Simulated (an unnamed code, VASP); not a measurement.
**Two plane-wave programs on TaC**

Contents of INCAR:

```
SYSTEM = TaC
PREC = Accurate
ENCUT = 520
EDIFF = 1E-7
ISMEAR = -1
SIGMA = 0.05
LREAL = .FALSE.
LASPH = .TRUE.
NELM = 200
ALGO = Normal
ISIF = 2
LWAVE = .FALSE.
LCHARG = .FALSE.
ISPIN = 2
MAGMOM = 1 0
LORBIT = 11
LMAXMIX = 4
GGA = PE
IBRION = 2
NSW = 80
EDIFFG = -0.02
GGA_COMPAT = .FALSE.
NELMIN = 4
KPAR = 4
```

Contents of KPOINTS:

```
Automatic mesh
0
G
  18 18 18
  0 0 0
```

The input POSCAR:

```
TaC
1.0
    0.0000000000      2.2299324319      2.2299324319
    2.2299324319      0.0000000000      2.2299324319
    2.2299324319      2.2299324319      0.0000000000
Ta C
1 1
Direct
    0.0000000000      0.0000000000      0.0000000000
    0.5000000000      0.5000000000      0.5000000000
```

Input for the unnamed code:

```yaml
crystal:
  lattice:
    - [0.0, 2.2299324319, 2.2299324319]
    - [2.2299324319, 0.0, 2.2299324319]
    - [2.2299324319, 2.2299324319, 0.0]
  atoms:
    - { symbol: Ta, position: [0.0, 0.0, 0.0], spin: 1.0 }
    - { symbol: C, position: [0.5, 0.5, 0.5] }
magnetization:
  spin_polarized: true
kpoints:
  mp_grid: { grid: [18, 18, 18] }
scf:
  occupations: { method: fermi_dirac, width: 0.05 }
hamiltonian:
  xc: pbe
  pseudopotentials: { kind: paw }
output:
  forces: true
  stress: true
  populations: true
  efg: { quadrupole_moments_barn: { Ta: 3.17 }, contact_densities: true }
relax:
  f_tol: 0.02
  max_steps: 60
```

Change from the starting cell: volume scaled by 0.98, ions relaxed.

Alike in both runs: task relaxation of the atoms; functional PBE; k mesh 18 × 18 × 18; occupations fermi-dirac, width 0.05 eV; collinear spin.

```csv
,VASP,unnamed code
version,VASP 6.6.1,unnamed code
potentials or method,"VASP PAW PBE potentials, release 64 (Ta_pv, C)","plane-wave PAW, scalar-relativistic"
plane-wave cutoff (eV),520,420
valence electrons in the cell,15,17
```

|  | VASP | unnamed code | unnamed code less VASP |
| --- | --- | --- | --- |
| net moment per atom (μB) | 0.00 | 0.00 | 0.000 |

VASP's potentials hold 15 valence electrons a cell and the unnamed code's 17, so a difference there can come from the potentials and not from the codes. The unnamed code's warnings: seeded moment not kept, stress scf threshold loose.

Spin-orbit coupling is off throughout. Noted on VASP's run: the relaxation stopped at its first step, so nothing moved.

Run times:

- unnamed code: 15 s of wall time on 1 thread of an Intel Xeon Platinum 8259CL (Skylake/Cascade Lake), started by `dft run input.yaml --threads 1 --pin off --max-ram 3072MiB --backend cpu --events-out ev --progress --plain --runs-dir out`.

Each time is that of a single run on a shared host, so it is rough. The unnamed code's time covers its whole relaxation. The unnamed code was a development build.
